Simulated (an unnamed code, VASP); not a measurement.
**Mo2WS6: VASP beside the unnamed code**

```
CELL_PARAMETERS angstrom
5.51997 0.00000 0.00000
-2.75998 4.78043 0.00000
0.00000 0.00000 7.89240
ATOMIC_POSITIONS crystal
Mo 0.33333 0.66667 0.00000
Mo 0.66667 0.33333 0.00000
W 0.00000 0.00000 0.00000
S 0.33281 0.00000 0.19822
S 0.00000 0.33281 0.19822
S 0.66719 0.66719 0.19822
S 0.33281 0.00000 0.80178
S 0.00000 0.33281 0.80178
S 0.66719 0.66719 0.80178
```

Alike in both runs: task single point; functional LDA; k mesh 6 × 6 × 4; occupations gaussian, width 0.02 eV; no spin polarisation.

|  | VASP | unnamed code |
| --- | --- | --- |
| version | VASP 6.6.1 | unnamed code |
| potentials or method | VASP PAW LDA potentials, release 64 (Mo_sv, W_sv, S), cutoff 520 eV | scalar-relativistic, plane waves, PAW |
| valence electrons in the cell | 78 | 78 |

|  | VASP | unnamed code | unnamed code less VASP |
| --- | --- | --- | --- |
| gap on the k mesh at the Fermi level (eV) | 1.49 | 1.48 | -0.011 |
| least direct gap on the mesh (eV) | 1.49 | 1.48 | -0.011 |
| pressure (GPa) | -5.4 | -5.5 | -0.15 |
| traceless stress, the component that is largest in VASP (GPa) | 0.81 | 0.83 | +0.017 |
| rms of the force components (eV/Å) | 0.270 | 0.283 | +0.0125 |

LDA's correlation is that of Perdew and Zunger in VASP and of Perdew and Wang (1992) in the unnamed code. Atom by atom the forces differ by 0.013 eV/Å (rms over components).

Neither program's run includes spin-orbit coupling.

Cost of the runs:

|  | VASP | unnamed code |
| --- | --- | --- |
| wall time | not given | 74 s |
| run on | 1 core | 4 threads |
| processor | Intel Xeon Platinum 8259CL (Skylake/Cascade Lake) | AMD EPYC 7R43 (Zen 3) |
| launch command | `mpirun -np 1 vasp_std > vasp.out` | `dft run input.yaml --threads 4 --pin off --max-ram 8192MiB --backend cpu --events-out ev --progress --plain --runs-dir out` |

Each time is that of a single run on a host shared with other jobs, which can slow it. A run may also have computed things that aren't shown. The unnamed code was a development build.
